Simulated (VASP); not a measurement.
# WSe2 in VASP: notebook, part 2 of 2

VASP 6.6.1. The steps go on from the part before.

## 3. Single point, PBE+D3(BJ) (layers slid over each other)

INCAR

```
SYSTEM = WSe2
PREC     = Accurate       ! precision mode
ENCUT    = 520            ! plane-wave cutoff, eV
EDIFF    = 1E-6           ! SCF threshold, eV
ISMEAR   = 0              ! smearing method
SIGMA    = 0.05           ! smearing width, eV
LREAL    = .False.        ! projectors in reciprocal space
LASPH    = .True.         ! aspherical terms in the spheres
NELM     = 100            ! most SCF steps
ALGO     = Normal         ! electronic algorithm
ISIF     = 2              ! what is computed and relaxed
LWAVE    = .False.        ! write WAVECAR
LCHARG   = .True.         ! write CHGCAR
LDIPOL   = .True.       
IDIPOL   = 3            
DIPOL    = 0.5 0.5 0.383
GGA      = PE             ! functional
IVDW     = 12             ! dispersion correction
LELF     = .True.         ! ELF
LVHAR    = .True.       
LVACPOTAV= .True.       
NBANDS   = 35             ! bands
```

KPOINTS

```
Automatic mesh
0
Gamma
  9 9 1
  0 0 0
```

POSCAR

```
WSe2
1.0
    3.2854929709      0.0000000000      0.0000000000
   -1.6427464855      2.8453203767      0.0000000000
    0.0000000000      0.0000000000     24.2386466774
Se W
4 2
Direct
    0.3333333333      0.6666666667      0.1856539294
    0.3333333333      0.6666666667      0.3246601777
    1.0000000000      0.0000000000      0.4405907426
    1.0000000000      0.0000000000      0.5795969909
    0.6666666667      0.3333333333      0.2551570536
    0.6666666667      0.3333333333      0.5100938667
```

Potentials or basis: VASP PAW PBE potentials, release 64 (Se, W_sv).

The run is started by

```sh
cat potpaw_PBE.64/Se/POTCAR potpaw_PBE.64/W_sv/POTCAR > POTCAR
mpirun -np 1 vasp_std > vasp.out
```

OUTCAR:

```text
SYSTEM = WSe2
   PREC = Accurate
   ENCUT = 520
   EDIFF = 1E-6
   ISMEAR = 0
   LREAL = .False.
   LASPH = .True.
   NELM = 100
   ISIF = 2
   GGA = PE
   IVDW = 12
 IVDW          = 12

 ion  position               nearest neighbor table
   1  0.333  0.667  0.186-   5 2.54   5 2.54   5 2.54
   2  0.333  0.667  0.325-   5 2.54   5 2.54   5 2.54
   3  0.000  0.000  0.441-   6 2.54   6 2.54   6 2.54
   4  0.000  0.000  0.580-   6 2.54   6 2.54   6 2.54
   5  0.667  0.333  0.255-   2 2.54   2 2.54   2 2.54   1 2.54   1 2.54   1 2.54
[... 659 lines left out ...]
  -------------------------------------------------------------------------------------
  Total       0.41876     0.41876     0.73377    -0.00000     0.00000     0.00000
  in kB       2.96096     2.96096     5.18835    -0.00000     0.00000     0.00000
  external pressure =        3.70 kB  Pullay stress =        0.00 kB

 VOLUME and BASIS-vectors are now :
 -----------------------------------------------------------------------------
  energy-cutoff  :      520.00
  volume of cell :      226.59
      direct lattice vectors                 reciprocal lattice vectors
     3.285492971  0.000000000  0.000000000     0.304368327  0.175727136  0.000000000
    -1.642746486  2.845320377  0.000000000     0.000000000  0.351454271  0.000000000
     0.000000000  0.000000000 24.238646677     0.000000000  0.000000000  0.041256429

 POSITION                                       TOTAL-FORCE (eV/Angst)
 -----------------------------------------------------------------------------------
     -0.00000      1.89688      4.50000         0.000000     -0.000000     -0.051193
     -0.00000      1.89688      7.86932         0.000000     -0.000000     -0.233185
      0.00000      0.00000     10.67932        -0.000000      0.000000      0.233185
      0.00000      0.00000     14.04865        -0.000000     -0.000000      0.051193
      1.64275      0.94844      6.18466         0.000000      0.000000      0.058979
      1.64275      0.94844     12.36399        -0.000000     -0.000000     -0.058979
 -----------------------------------------------------------------------------------
    total drift:                               -0.000000     -0.000000      0.000109

  FREE ENERGIE OF THE ION-ELECTRON SYSTEM (eV)
  ---------------------------------------------------
  free  energy   TOTEN  =       -45.5140424157 eV

  energy  without entropy=      -45.5140424157  energy(sigma->0) =      -45.51404242

 vacuum level on the upper side and lower side of the slab         5.934         5.934
```

stdout:

```text
POSCAR found type information on POSCAR SeW
 POSCAR found :  2 types and       6 ions
 scaLAPACK will be used
 LDA part: xc-table for (Slater+PW92), standard interpolation
 POSCAR, INCAR and KPOINTS ok, starting setup
 FFT: planning ... GRIDC
 FFT: planning ... GRID_SOFT
 FFT: planning ... GRID
 WAVECAR not read
 entering main loop
 -----------------------------------------------------------------------------
|                                                                             |
|           W    W    AA    RRRRR   N    N  II  N    N   GGGG   !!!           |
|           W    W   A  A   R    R  NN   N  II  NN   N  G    G  !!!           |
|           W    W  A    A  R    R  N N  N  II  N N  N  G       !!!           |
|           W WW W  AAAAAA  RRRRR   N  N N  II  N  N N  G  GGG   !            |
|           WW  WW  A    A  R   R   N   NN  II  N   NN  G    G                |
|           W    W  A    A  R    R  N    N  II  N    N   GGGG   !!!           |
|                                                                             |
|     Did not find any points to average over, which means that no vacuum     |
|     field-free region was found. Please increase the size of  your cell     |
|     in the dimension of the dipole correction to obtain accurate            |
|     workfunction values.                                                    |
|                                                                             |
 -----------------------------------------------------------------------------
```

Wall time 1.7 min (1 thread of Intel Xeon 6975P-C (Granite Rapids), shared host); peak memory 0.35 GiB.

Results:

```yaml
Free_energy: -45.5140 eV
Largest_force: 0.233 eV/Å
Band_gap_on_the_k_mesh: 1.20 eV (least direct gap 1.65 eV)
Dispersion_energy_per_atom: -0.412 eV
```

Forces on the atoms (eV/Å):
```
Se   0.000  0.000 -0.051
Se   0.000  0.000 -0.233
Se   0.000  0.000  0.233
Se   0.000  0.000  0.051
W    0.000  0.000  0.059
W    0.000  0.000 -0.059
```

Levels at points of the mesh, in eV from the valence-band top:
```
           k point  band 23  band 24  band 25  band 26  band 27  band 28  band 29  band 30
(0.00, 0.00, 0.00)    -1.53    -1.53    -0.96     0.00     2.45     2.45     2.68     2.68
```

Caveat: the cell differs from its parent crystal (layers slid over each other); spin-orbit coupling is left out, which moves the levels of the heavy elements.

## 4. Single point, PBE+D3(BJ) (layers slid over each other)

INCAR

```
SYSTEM = WSe2
ALGO = Normal ; DIPOL = 0.5 0.5 0.393
EDIFF = 1E-7 ; ENCUT = 520
GGA = PE ; IDIPOL = 3
ISIF = 2 ; ISMEAR = 0
IVDW = 12 ; LASPH = .True.
LCHARG = .False. ; LDIPOL = .True.
LREAL = .False. ; LWAVE = .False.
NBANDS = 35 ; NELM = 60
PREC = Accurate ; SIGMA = 0.05
```

KPOINTS

```
k-points
0
Gamma
  9 9 1
  0 0 0
```

POSCAR

```
WSe2
1.0
    3.2854929709      0.0000000000      0.0000000000
   -1.6427464855      2.8453203767      0.0000000000
    0.0000000000      0.0000000000     24.2386466774
Se W
4 2
Direct
    0.3333333333      0.6666666667      0.1856539294
    0.3333333333      0.6666666667      0.3246601777
    1.0000000000      0.0000000000      0.4620440855
    1.0000000000      0.0000000000      0.6010503338
    0.6666666667      0.3333333333      0.2551570536
    0.6666666667      0.3333333333      0.5315472097
```

The run is started by

```sh
cat potpaw_PBE.64/Se/POTCAR potpaw_PBE.64/W_sv/POTCAR > POTCAR
mpirun -np 1 vasp_std > vasp.out
```

Run time: 69 s. Hardware: 1 thread of Intel Xeon 6975P-C (Granite Rapids), shared host; peak memory 0.35 GiB.

Results (log left out):

```
Free energy                : -45.5385 eV
Largest force              : 0.064 eV/Å
Band gap on the k mesh     : 1.56 eV (least direct gap 1.67 eV)
Dispersion energy per atom : -0.393 eV
```

Forces in eV/Å, atoms in the order of the input:
```
Se   0.000  0.000 -0.042
Se   0.000  0.000  0.064
Se   0.000  0.000 -0.064
Se   0.000  0.000  0.042
W    0.000  0.000  0.047
W    0.000  0.000 -0.047
```

Levels at points of the mesh, in eV from the valence-band top:
```
           k point  band 24  band 25  band 26  band 27  band 28  band 29
(0.00, 0.00, 0.00)    -1.17    -0.59    -0.01     2.94     2.94     3.01
```

Caveat: the cell differs from its parent crystal (layers slid over each other); spin-orbit coupling is left out, which moves the levels of the heavy elements.

## 5. Single point, PBE+D3(BJ) (layers slid over each other)

INCAR

```
SYSTEM = WSe2
ALGO = Normal
DIPOL = 0.5 0.5 0.407
EDIFF = 1E-6
ENCUT = 520
GGA = PE
IDIPOL = 3
ISIF = 2
ISMEAR = 0
IVDW = 12
LASPH = .True.
LCHARG = .False.
LDIPOL = .True.
LREAL = .False.
LWAVE = .False.
NBANDS = 35
NELM = 60
PREC = Accurate
SIGMA = 0.05
```

KPOINTS is that of step 4.

POSCAR

```
WSe2
1.0
    3.2854929709      0.0000000000      0.0000000000
   -1.6427464855      2.8453203767      0.0000000000
    0.0000000000      0.0000000000     24.2386466774
Se W
4 2
Direct
    0.3333333333      0.6666666667      0.1856539294
    0.3333333333      0.6666666667      0.3246601777
    1.0000000000      0.0000000000      0.4900984571
    1.0000000000      0.0000000000      0.6291047054
    0.6666666667      0.3333333333      0.2551570536
    0.6666666667      0.3333333333      0.5596015813
```

The run is started by

```sh
cat potpaw_PBE.64/Se/POTCAR potpaw_PBE.64/W_sv/POTCAR > POTCAR
mpirun -np 1 vasp_std > vasp.out
```

Run time: 66 s. Hardware: 1 thread of Intel Xeon 6975P-C (Granite Rapids), shared host; peak memory 0.35 GiB.

The run converged. Its results:

```yaml
Free_energy: -45.4618 eV
Largest_force: 0.132 eV/Å
Band_gap_on_the_k_mesh: 1.61 eV (least direct gap 1.67 eV)
Dispersion_energy_per_atom: -0.373 eV
```

Forces on the atoms (eV/Å):
```
Se   0.000  0.000 -0.041
Se   0.000  0.000  0.132
Se   0.000  0.000 -0.132
Se   0.000  0.000  0.041
W    0.000  0.000  0.034
W    0.000  0.000 -0.034
```

Levels at points of the mesh, in eV from the valence-band top:
```
           k point  band 24  band 25  band 26  band 27  band 28  band 29
(0.00, 0.00, 0.00)    -1.17    -0.54    -0.24     2.98     2.98     3.00
```

Caveat: the cell differs from its parent crystal (layers slid over each other); spin-orbit coupling is left out, which moves the levels of the heavy elements.

## 6. Overview

| cell | gap on the mesh (eV) | largest force (eV/Å) |
| --- | --- | --- |
| as given, atomic positions A | 1.61 | 0.11 |
| as given, atomic positions B | 1.20 | 0.23 |
| as given, atomic positions C | 1.56 | 0.06 |
| as given, atomic positions D | 1.61 | 0.13 |

Alike in all rows: task single point; level PBE+D3(BJ); potentials or basis VASP PAW PBE potentials, release 64 (Se, W_sv); no spin polarisation; k mesh 9 × 9 × 1; cutoff (eV) 520; smearing gaussian 0.05 eV.

Caveats: spin-orbit coupling is left out, which moves the levels of the heavy elements.

Total energies depend on the potentials used, so only differences within one code and one set of settings carry meaning.
